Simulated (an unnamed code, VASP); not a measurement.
## KCl: VASP beside the unnamed code

```
CELL_PARAMETERS angstrom
0.00000 3.26656 3.15610
3.15610 0.00000 3.15610
3.15610 3.26656 0.00000
ATOMIC_POSITIONS crystal
K 0.00000 0.00000 0.00000
Cl 0.50000 0.50000 0.50000
```

Change from the starting cell: strain +0.0350 x Voigt [0, 1, 0, 0, 0, 0], atoms carried along.

Alike in both runs: task single point; functional r2SCAN; k mesh 6 × 6 × 6; occupations gaussian, width 0.05 eV; no spin polarisation.

```csv
,VASP,unnamed code
version,VASP 6.6.1,unnamed code
potentials or method,"VASP PAW PBE potentials, release 64 (K_sv, Cl)","scalar-relativistic, plane waves, PAW"
plane-wave cutoff (eV),520,500
valence electrons in the cell,16,16
```

|  | VASP | unnamed code | unnamed code less VASP |
| --- | --- | --- | --- |
| gap on the k mesh at the Fermi level (eV) | 5.67 | 5.67 | -0.004 |
| least direct gap on the mesh (eV) | 5.67 | 5.67 | -0.004 |
| pressure (GPa) | -0.7 | -0.7 | +0.03 |
| traceless stress, the component that is largest in VASP (GPa) | -0.68 | -0.67 | +0.010 |

VASP's potentials were made for PBE, not for r2SCAN. The functional is the same, so the differences come from potentials, cutoffs and numerics.

Time and hardware:

- unnamed code: 8 s of wall time on 1 thread of an Arm Neoverse N1, started by `dft run input.yaml --threads 1 --pin off --max-ram 2560MiB --backend cpu --events-out ev --progress --plain --runs-dir out`.

Each time is that of a single run on a host shared with other jobs, which can slow it. A run may also have computed things that aren't shown. The unnamed code was a development build.
